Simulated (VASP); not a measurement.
Runs of VASP 6.6.1 on LiBeAl. The structure is that of space group P3m1 (No. 156), or close to it. The cells are those of the table. 

```tsv
task	cell	k mesh	cutoff (eV)	gap on the mesh (eV)	pressure (GPa)	relaxed volume (Å³/atom)	largest force (eV/Å)
relaxation of cell and atoms	relaxed from a = 2.920, b = 2.920, c = 6.209 Å, angles 90.0, 90.0, 120.0°, 3 atoms	6 × 6 × 4	600	none	0.1	(a)	0.02
single point	a = 2.720, b = 2.720, c = 6.432 Å, angles 90.0, 90.0, 120.0°, 3 atoms	6 × 6 × 4	520	none	-	-	0.02
relaxation of cell and atoms	relaxed from a = 2.720, b = 2.720, c = 6.432 Å, angles 90.0, 90.0, 120.0°, 3 atoms	18 × 18 × 8	600	none	0.0	13.56	0.01
single point	a = 2.694, b = 2.694, c = 6.483 Å, angles 90.0, 90.0, 120.0°, 3 atoms	18 × 18 × 8	520	none	-	-	-
```

Alike in all rows: level PBE; potentials or basis VASP PAW PBE potentials, release 64 (Li_sv, Be, Al); no spin polarisation; smearing gaussian 0.1 eV.

Q: Estimate the missing entries.

A: (a) 13.71.

Caveats: some runs use coarse meshes; the cutoff is under 1.25 times the usual one of these potentials, so pressure, stress and relaxed cells hold a basis-set (Pulay) error.

A gap of «none» marks levels without a gap at the run's occupations.

Wall time of the runs with 3 atoms in the input: PBE single point (2 runs), 4.3 to 30 s each; PBE cell relaxation (2 runs), 19 s to 1.7 min each. They ran on one MPI rank of Intel Xeon 6975P-C (Granite Rapids). Launch command: `mpirun -np 1 vasp_std > vasp.out`. Each time covers all that its run computed. The hosts were shared with other jobs.
